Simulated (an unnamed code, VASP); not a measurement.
# As: VASP beside the unnamed code

```xyz
4
Lattice="1.8259 -5.6934 0.0000 1.8259 5.6934 0.0000 0.0000 0.0000 4.7399" Properties=species:S:1:pos:R:3 pbc="T T T"
As    1.8259    4.5028    0.3486
As    1.8259   -4.5028    4.3913
As    1.8259    1.1906    2.7185
As    1.8259   -1.1906    2.0213
```

Alike in both runs: task single point; functional PBE; dispersion D3(BJ); k mesh 6 × 6 × 4; occupations gaussian, width 0.1 eV; no spin polarisation.

```csv
,VASP,unnamed code
version,VASP 6.6.1,unnamed code
potentials or method,"VASP PAW PBE potentials, release 64 (As_d)","scalar-relativistic, plane waves, PAW"
plane-wave cutoff (eV),510,420
valence electrons in the cell,60,60
```

|  | VASP | unnamed code | unnamed code less VASP |
| --- | --- | --- | --- |
| gap on the k mesh at the Fermi level (eV) | 0.01 | 0.01 | +0.005 |
| least direct gap on the mesh (eV) | 0.01 | 0.01 | +0.005 |
| pressure (GPa) | -0.6 | -0.7 | -0.12 |
| traceless stress, the component that is largest in VASP (GPa) | 0.58 | 0.59 | +0.014 |
| rms of the force components (eV/Å) | 0.190 | 0.183 | -0.0075 |

Atom by atom the forces differ by 0.008 eV/Å (rms over components).
